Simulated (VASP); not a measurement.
A run of VASP 6.6.1:

The input INCAR:

```
ALGO = Normal
EDIFF = 1E-7
EDIFFG = -0.002
ENCUT = 600
GGA = PE
GGA_COMPAT = False
IBRION = 2
ISIF = 3
ISMEAR = 0
IVDW = 12
LASPH = True
LCHARG = False
LREAL = False
LWAVE = False
NELM = 120
NELMIN = 4
NSW = 100
PREC = Accurate
SIGMA = 0.1
```

KPOINTS

```
k-points
0
Gamma
  16 16 16
```

The input POSCAR:

```
HfC
1.0
    0.0000000000      2.3100000000      2.3100000000
    2.3100000000      0.0000000000      2.3100000000
    2.3100000000      2.3100000000      0.0000000000
Hf C
1 1
Direct
    0.0000000000      0.0000000000      0.0000000000
    0.5000000000      0.5000000000      0.5000000000
```

Potentials or basis: VASP PAW PBE potentials, release 64 (Hf_pv, C).

Run with:

```sh
$ cat potpaw_PBE.64/Hf_pv/POTCAR potpaw_PBE.64/C/POTCAR > POTCAR
$ mpirun -np 1 vasp_std > vasp.out
```

Hardware: 1 thread of Intel Xeon 8481C, on a shared host.

Task: Estimate the wall time of this run.

Result: It took 85 s on 1 thread of Intel Xeon 8481C, on a shared host, peak memory 0.21 GiB. Counts: scf iterations 28, k points 145, ion steps 3.
